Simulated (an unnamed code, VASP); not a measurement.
## Pt: VASP beside the unnamed code

```
Pt
1.0
     0.00000    2.00685    1.86000
     2.00685    0.00000    1.86000
     2.00685    2.00685    0.00000
Pt
1
Direct
  0.00000 0.00000 0.00000
```

Change from the starting cell: strain +0.025 along x and y, -0.050 along z, atoms carried along.

Alike in both runs: task single point; functional r2SCAN; k mesh 20 × 20 × 20; occupations gaussian, width 0.15 eV; no spin polarisation.

```csv
,VASP,unnamed code
version,VASP 6.6.1,unnamed code
potentials or method,"VASP PAW PBE potentials, release 64 (Pt)","scalar-relativistic, plane waves, PAW"
plane-wave cutoff (eV),520,500
valence electrons in the cell,10,18
```

```tsv
	VASP	unnamed code	unnamed code less VASP
gap on the k mesh at the Fermi level (eV)	none	none	-
pressure (GPa)	7.3	6.5	-0.82
traceless stress, the component that is largest in VASP (GPa)	3.12	3.07	-0.052
```

VASP's potentials were made for PBE, not for r2SCAN. A gap of «none» marks a metal or a gap that the smearing closes. VASP's potentials hold 10 valence electrons a cell and the unnamed code's 18, so a difference there can come from the potentials and not from the codes.

Spin-orbit coupling is off throughout.

Time and hardware:

|  | VASP | unnamed code |
| --- | --- | --- |
| wall time | not given | 19 s |
| run on | 1 core | 1 thread |
| processor | Intel Xeon Platinum 8488C (Sapphire Rapids) | Intel Xeon Platinum 8259CL (Skylake/Cascade Lake) |
| launch command | `mpirun -np 1 vasp_std > vasp.out` | `dft run input.yaml --threads 1 --pin off --max-ram 2560MiB --backend cpu --events-out ev --progress --plain --runs-dir out` |

Each time is that of a single run on a shared host, so it is rough. A run may also have computed things that aren't shown. The unnamed code was a development build.
